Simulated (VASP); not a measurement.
# BiN (Pm) in VASP: single point with PBE

Aim: the single point of BiN with PBE.

Program: VASP 6.6.1. These are calculated values, not measurements. Logs are shortened: lines on timing, memory, paths and dates and some standing lists are left out, and cuts for length are marked.

## 1. The cell of the first run

The structure is monoclinic, space group Pm (No. 6). Conventional cell: a = 4.052 Å, b = 4.052 Å, c = 5.312 Å, α = 90.00°, β = 90.00°, γ = 90.00°. Bi (site symmetry m) has 4 N at 2.31 to 2.32 Å within 3.1 Å. Bi (site symmetry m) has 4 N at 2.14 to 2.49 Å within 2.8 Å. N (site symmetry m) has 4 Bi at 2.14 to 2.49 Å and 2 N at 2.73 Å within 2.8 Å. Within 3.1 Å of N (site symmetry m) lie 4 Bi at 2.31 Å and 4 N at 2.73 to 3.01 Å.

## 2. Single point, PBE (atom 3 (N) moved 0.2 Å along y)

Input file INCAR:

```
PREC = Accurate
ENCUT = 520
EDIFF = 1E-6
ISMEAR = 0
SIGMA = 0.05
LREAL = False
LASPH = True
NELM = 60
ALGO = Normal
ISIF = 2
LWAVE = False
LCHARG = False
GGA = PE
NBANDS = 28
```

Input file KPOINTS:

```
regular mesh
0
Gamma
  8 8 6
```

Input file POSCAR:

```
BiN
1.0
    4.0523051354      0.0000000000      0.0000000000
    0.0000000000      4.0523051354      0.0000000000
    0.0000000000      0.0000000000      5.3118893794
Bi N
2 2
Direct
    0.5000000000      0.0000000000      0.2086526736
    0.0000000000      0.5000000000      0.7913473264
    0.0000000000      0.0493546249      0.0000000000
    0.5000000000      0.5000000000      0.0000000000
```

Potentials or basis: VASP PAW PBE potentials, release 64 (Bi_d, N).

Launch:

```console
$ cat potpaw_PBE.64/Bi_d/POTCAR potpaw_PBE.64/N/POTCAR > POTCAR
$ mpirun -np 1 vasp_std > vasp.out
```

OUTCAR:

```text
PREC = Accurate
   ENCUT = 520
   EDIFF = 1E-6
   ISMEAR = 0
   LREAL = False
   LASPH = True
   NELM = 60
   ISIF = 2
   GGA = PE

 ion  position               nearest neighbor table
   1  0.500  0.000  0.209-   4 2.31   4 2.31   3 2.32   3 2.32   2 3.62   2 3.62   2 3.62   2 3.62

   2  0.000  0.500  0.791-   3 2.14   4 2.31   4 2.31   3 2.49   1 3.62   1 3.62   1 3.62   1 3.62

   3  0.000  0.049  0.000-   2 2.14   1 2.32   1 2.32   2 2.49
   4  0.500  0.500  0.000-   1 2.31   2 2.31   1 2.31   2 2.31

  LATTYP: Found a simple tetragonal cell.
 ALAT       =     4.0523051354
 C/A-ratio  =     1.3108315396

  Lattice vectors:

 A1 = (   4.0523051354,   0.0000000000,   0.0000000000)
 A2 = (   0.0000000000,   4.0523051354,   0.0000000000)
 A3 = (   0.0000000000,   0.0000000000,   5.3118893794)

Analysis of symmetry for initial positions (statically):
=====================================================================
 Subroutine PRICEL returns:
 Original cell was already a primitive cell.

 Routine SETGRP: Setting up the symmetry group for a
 simple tetragonal supercell.

 Subroutine GETGRP returns: Found  2 space group operations
 (whereof  2 operations were pure point group operations)
 out of a pool of 16 trial point group operations.

The static configuration has the point symmetry C_1h.

Analysis of symmetry for dynamics (positions and initial velocities):
=====================================================================
 Subroutine PRICEL returns:
 Original cell was already a primitive cell.

 Routine SETGRP: Setting up the symmetry group for a
 simple tetragonal supercell.

 Subroutine GETGRP returns: Found  2 space group operations
 (whereof  2 operations were pure point group operations)
 out of a pool of 16 trial point group operations.

The dynamic configuration has the point symmetry C_1h.

 Subroutine INISYM returns: Found  2 space group operations
 (whereof  2 operations are pure point group operations),
 and found     1 'primitive' translations

----------------------------------------------------------------------------------------

                                     Primitive cell

  volume of cell :      87.2275

  direct lattice vectors                    reciprocal lattice vectors
     4.052305135  0.000000000  0.000000000     0.246773125  0.000000000  0.000000000
     0.000000000  4.052305135  0.000000000     0.000000000  0.246773125  0.000000000
     0.000000000  0.000000000  5.311889379     0.000000000  0.000000000  0.188256932

  length of vectors
     4.052305135  4.052305135  5.311889379     0.246773125  0.246773125  0.188256932

  position of ions in fractional coordinates (direct lattice)
     0.500000000  0.000000000  0.208652674
     0.000000000  0.500000000  0.791347326
     0.000000000  0.049354625  0.000000000
     0.500000000  0.500000000  0.000000000

  ion indices of the primitive-cell ions
   primitive index   ion index
                 1           1
                 2           2
                 3           3
                 4           4

----------------------------------------------------------------------------------------

 KPOINTS: regular mesh

Automatic generation of k-mesh.
 Grid dimensions read from file:
 generate k-points for:    8    8    6

 Generating k-lattice:

  Cartesian coordinates                     Fractional coordinates (reciprocal lattice)
     0.030846641  0.000000000  0.000000000     0.125000000  0.000000000  0.000000000
     0.000000000  0.030846641  0.000000000     0.000000000  0.125000000  0.000000000
     0.000000000  0.000000000  0.031376155     0.000000000  0.000000000  0.166666667

  Length of vectors
     0.030846641  0.030846641  0.031376155

  Shift w.r.t. Gamma in fractional coordinates (k-lattice)
     0.000000000  0.000000000  0.000000000

 Subroutine IBZKPT returns following result:
 ===========================================

 Found    130 irreducible k-points:

 Following reciprocal coordinates:
            Coordinates               Weight
  0.000000  0.000000  0.000000      1.000000
  0.125000  0.000000  0.000000      2.000000
  0.000000  0.125000  0.000000      2.000000
  0.250000  0.000000  0.000000      2.000000
  0.000000  0.250000  0.000000      2.000000
  0.375000  0.000000  0.000000      2.000000
[... 16 lines left out ...]
  0.500000  0.375000  0.000000      2.000000
 -0.375000  0.500000  0.000000      2.000000
 [... further k-points ...]
   k-points           NKPTS =    130   k-points in BZ     NKDIM =    130   number of bands    NBANDS=     28
   number of dos      NEDOS =    301   number of ions     NIONS =      4
   total plane-waves  NPLWV =  36000
   dimension x,y,z NGX =    30 NGY =   30 NGZ =   40
   dimension x,y,z NGXF=    60 NGYF=   60 NGZF=   80
   ions per type =               2   2
   NGX,Y,Z   is equivalent  to a cutoff of  12.31, 12.31, 12.52 a.u.
   NGXF,Y,Z  is equivalent  to a cutoff of  24.62, 24.62, 25.04 a.u.
 SYSTEM =  unknown system
   PREC   = accura    normal or accurate (medium, high low for compatibility)
   ISTART =      0    job   : 0-new  1-cont  2-samecut
   ICHARG =      2    charge: 1-file 2-atom 10-const
   ISPIN  =      1    spin polarized calculation?
   LNONCOLLINEAR =      F non collinear calculations
   LSORBIT =      F    spin-orbit coupling
   LASPH  =      T    aspherical Exc in radial PAW
   ENCUT  =  520.0 eV  38.22 Ry    6.18 a.u.   7.53  7.53  9.88*2*pi/ulx,y,z
   NELM   =     60;   NELMIN=  2; NELMDL= -5     # of ELM steps
   EDIFF  = 0.1E-05   stopping-criterion for ELM
   LREAL  =      F    real-space projection
[... 7 lines left out ...]
   TEBEG  =    0.0;   TEEND  =   0.0 temperature during run
   PSTRESS=    0.0 pullay stress
   NELECT =      40.0000    total number of electrons
   NUPDOWN=      -1.0000    fix difference up-down
   EMIN   =  10.00;   EMAX   =-10.00  energy-range for DOS
   EFERMI =   0.00;   METHOD = LEGACY
   ISMEAR =     0;   SIGMA  =   0.05  broadening in eV -4-tet -1-fermi 0-gaus
   EFERMI_NEDOS =   21; number of points for ismear=-14 and -15
   IALGO  =     38    algorithm
   IMIX   =      4    mixing-type and parameters
     AMIX     =   0.40;   BMIX     =  1.00
     AMIX_MAG =   1.60;   BMIX_MAG =  1.00
  volume/ion in A,a.u.               =      21.81       147.16
  Fermi-wavevector in a.u.,A,eV,Ry     =   1.262439  2.385664 21.684315  1.593752
  Thomas-Fermi vector in A             =   2.395847
   LORBIT       =      0    0 simple, 1 ext, 2 COOP (PROOUT), +10 PAW based schemes
   GGA     = PE    functional components
   LHFCALC =     F    Hartree Fock is set to
   AEXX    =    0.0000 exact exchange contribution
   IVDW    =     0    specifies the selected vdW correction
   LEPSILON=     F    determine dielectric tensor
   LRPA    =     F    only Hartree local field effects (RPA)
 non-spin polarized calculation
 Gauss-broadening in eV      SIGMA  =   0.05
  energy-cutoff  :      520.00
  volume of cell :       87.23
 maximum number of plane-waves:      2376
   NGX = 15   NGY = 15   NGZ = 19

 number of electron      40.0000002 magnetization

 Free energy of the ion-electron system (eV)
  ---------------------------------------------------
  ext. energy  EPLUGINS =         0.00000000
  ---------------------------------------------------
  free energy    TOTEN  =       -21.79531425 eV

  energy without entropy =      -21.79427644  energy(sigma->0) =      -21.79479534

 E-fermi :   5.7528     XC(G=0):  -9.5400

 val. band max:        5.7503427376   @ k =   0.5000   0.5000   0.3333
 cond. band min:       5.7542200461   @ k =   0.5000   0.5000   0.5000
 fundamental gap:      0.0038773085
 Fermi energy:         5.7528491825

 k-point     1 :       0.0000    0.0000    0.0000
  band No.  band energies     occupation
      1     -17.0314      2.00000
      2     -16.9436      2.00000
      3     -16.9304      2.00000
      4     -16.9016      2.00000
      5     -16.8727      2.00000
      6     -16.8699      2.00000
[... 20 lines left out ...]
     27      12.9406      0.00000
     28      12.9824      0.00000

 k-point     2 :       0.1250    0.0000    0.0000
  band No.  band energies     occupation
      1     -17.0266      2.00000
      2     -16.9412      2.00000
      3     -16.9244      2.00000
      4     -16.8985      2.00000
      5     -16.8852      2.00000
      6     -16.8673      2.00000
[... 20 lines left out ...]
     27      12.9830      0.00000
     28      13.7267      0.00000

 k-point     3 :       0.0000    0.1250    0.0000
  band No.  band energies     occupation
      1     -17.0269      2.00000
      2     -16.9369      2.00000
      3     -16.9292      2.00000
      4     -16.8993      2.00000
      5     -16.8769      2.00000
      6     -16.8699      2.00000
[... 20 lines left out ...]
     27      12.9758      0.00000
     28      13.7426      0.00000

 k-point     4 :       0.2500    0.0000    0.0000
  band No.  band energies     occupation
      1     -17.0148      2.00000
      2     -16.9355      2.00000
      3     -16.9113      2.00000
      4     -16.9051      2.00000
      5     -16.8894      2.00000
      6     -16.8697      2.00000
[... 20 lines left out ...]
     27      13.1174      0.00000
     28      14.9704      0.00000

 k-point     5 :       0.0000    0.2500    0.0000
  band No.  band energies     occupation
      1     -17.0154      2.00000
      2     -16.9260      2.00000
      3     -16.9211      2.00000
      4     -16.9018      2.00000
      5     -16.8863      2.00000
      6     -16.8764      2.00000
[... 20 lines left out ...]
     27      13.1167      0.00000
     28      15.0862      0.00000

 k-point     6 :       0.3750    0.0000    0.0000
  band No.  band energies     occupation
      1     -16.9983      2.00000
      2     -16.9426      2.00000
      3     -16.9200      2.00000
      4     -16.9014      2.00000
      5     -16.8764      2.00000
      6     -16.8703      2.00000
[... 463 lines left out ...]
      5     -16.8755      2.00000
      6     -16.8563      2.00000
[... 20 lines left out ...]
     27      12.4970      0.00000
     28      12.6468      0.00000

 k-point    22 :       0.3750    0.3750    0.0000
  band No.  band energies     occupation
      1     -17.0211      2.00000
      2     -16.9955      2.00000
      3     -16.8847      2.00000
      4     -16.8753      2.00000
      5     -16.8608      2.00000
      6     -16.8553      2.00000
[... 20 lines left out ...]
     27      12.5648      0.00000
     28      12.8488      0.00000

 k-point    23 :       0.5000    0.3750    0.0000
  band No.  band energies     occupation
      1     -17.0231      2.00000
      2     -17.0048      2.00000
      3     -16.8835      2.00000
      4     -16.8759      2.00000
      5     -16.8529      2.00000
      6     -16.8457      2.00000
[... 20 lines left out ...]
     27      12.7165      0.00000
     28      12.8905      0.00000

 k-point    24 :      -0.3750    0.5000    0.0000
  band No.  band energies     occupation
      1     -17.0228      2.00000
      2     -17.0047      2.00000
      3     -16.8834      2.00000
      4     -16.8778      2.00000
      5     -16.8587      2.00000
      6     -16.8463      2.00000
[... 20 lines left out ...]
     27      12.6665      0.00000
     28      13.0426      0.00000

 [... further k-points ...]
[... 5 lines left out ...]
  --------------------------------------------------------------------------------------
  -------------------------------------------------------------------------------------
  Total        0.1865492      1.4263589      0.2580849      0.0000000     -0.9524214      0.0000000
  in kB        3.4264997     26.1990830      4.7404524      0.0000000    -17.4938914      0.0000000
  external PRESSURE =      11.4553450 kB  Pullay stress =       0.0000000 kB

 VOLUME and BASIS-vectors are now :
 -----------------------------------------------------------------------------
  energy-cutoff  :      520.00
  volume of cell :       87.23
      direct lattice vectors                 reciprocal lattice vectors
     4.052305135  0.000000000  0.000000000     0.246773125  0.000000000  0.000000000
     0.000000000  4.052305135  0.000000000     0.000000000  0.246773125  0.000000000
     0.000000000  0.000000000  5.311889379     0.000000000  0.000000000  0.188256932

 POSITION                                       TOTAL-FORCE (eV/Angst)
 -----------------------------------------------------------------------------------
      2.02615      0.00000      1.10834         0.000000      0.167108     -0.093694
      0.00000      2.02615      4.20355         0.000000      0.945111     -0.364073
      0.00000      0.20000      0.00000         0.000000     -1.825266      0.531283
      2.02615      2.02615      0.00000         0.000000      0.713047     -0.073517
 -----------------------------------------------------------------------------------
    total drift:                                0.000000     -0.000005      0.000140

  FREE ENERGIE OF THE ION-ELECTRON SYSTEM (eV)
  ---------------------------------------------------
  free  energy   TOTEN  =       -21.7953142521 eV

  energy  without entropy=      -21.7942764359  energy(sigma->0) =      -21.79479534
```

Wall time 4.6 min (1 thread of Oxide Virtual Turin-like, shared host); peak memory 0.33 GiB.

What came out:

- Free energy: -21.7953 eV
- Pressure: 1.1 GPa
- Largest force: 1.901 eV/Å
- Band gap on the k mesh: zero (band 20 reaches 5.77 eV, above the bottom of band 21 at 5.41 eV)

Forces in eV/Å, atoms in the order of the input:
```
Bi   0.000  0.167 -0.094
Bi   0.000  0.945 -0.364
N    0.000 -1.825  0.531
N    0.000  0.713 -0.074
```

Stress tensor (GPa, compression positive):
```
 0.34  0.00  0.00
 0.00  2.62 -1.75
 0.00 -1.75  0.47
```

Caveat: the cell differs from its parent crystal (atom 3 (N) moved 0.2 Å along y); spin-orbit coupling is left out, which moves the levels of the heavy elements; this functional lacks dispersion, which binds the layers, so the pressure and a relaxed spacing across them are unreliable; forces of over 1 eV/Å act on the atoms, so gaps and moduli don't describe the material at rest.
